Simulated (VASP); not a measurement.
Input of a VASP 6.6.1 run:

The input INCAR:

```
SYSTEM = In2B
ALGO     = Normal         ! electronic algorithm
EDIFF    = 1E-7           ! SCF threshold, eV
EDIFFG   = -0.01          ! ionic threshold
ENCUT    = 600            ! plane-wave cutoff, eV
GGA      = PE             ! functional
IBRION   = 2              ! ionic algorithm
ISIF     = 3              ! what is computed and relaxed
ISMEAR   = 0              ! smearing method
LASPH    = .TRUE.         ! aspherical terms in the spheres
LCHARG   = .FALSE.        ! write CHGCAR
LREAL    = .FALSE.        ! projectors in reciprocal space
LWAVE    = .FALSE.        ! write WAVECAR
NELM     = 100            ! most SCF steps
NSW      = 100            ! ionic steps
PREC     = Accurate       ! precision mode
SIGMA    = 0.1            ! smearing width, eV
```

Contents of KPOINTS:

```
k-points
0
G
  15 15 15
  0 0 0
```

File POSCAR:

```
In2B
1.0
    1.7310969821      0.9994493086      5.7492162258
   -1.7310969821      0.9994493086      5.7492162258
    0.0000000000     -1.9988986173      5.7492162258
In B
2 1
Direct
    0.2426823595      0.2426823595      0.2426823595
    0.4241195802      0.4241195802      0.4241195802
    0.9998980603      0.9998980603      0.9998980603
```

Potentials or basis: VASP PAW PBE potentials, release 64 (In_d, B).

Run with:

```sh
$ cat potpaw_PBE.64/In_d/POTCAR potpaw_PBE.64/B/POTCAR > POTCAR
$ mpirun -np 1 vasp_std > vasp.out
```

(1) What does it give for the space group after relaxing (to 0.1 Å)?

(2) Estimate the relaxed cell.

(3) Predict the relaxed volume.

## Answers

(1) R3m (No. 160).

(2) a = 6.048 Å, b = 6.048 Å, c = 6.048 Å, α = 33.65°, β = 33.65°, γ = 33.65°.

(3) 20.17 Å³/atom.

Run time: the PBE cell relaxation behind this (3 atoms in its input) took 35 min of wall time on one MPI rank of Intel Xeon 6975P-C (Granite Rapids). The host was shared with other jobs, which can slow a run.
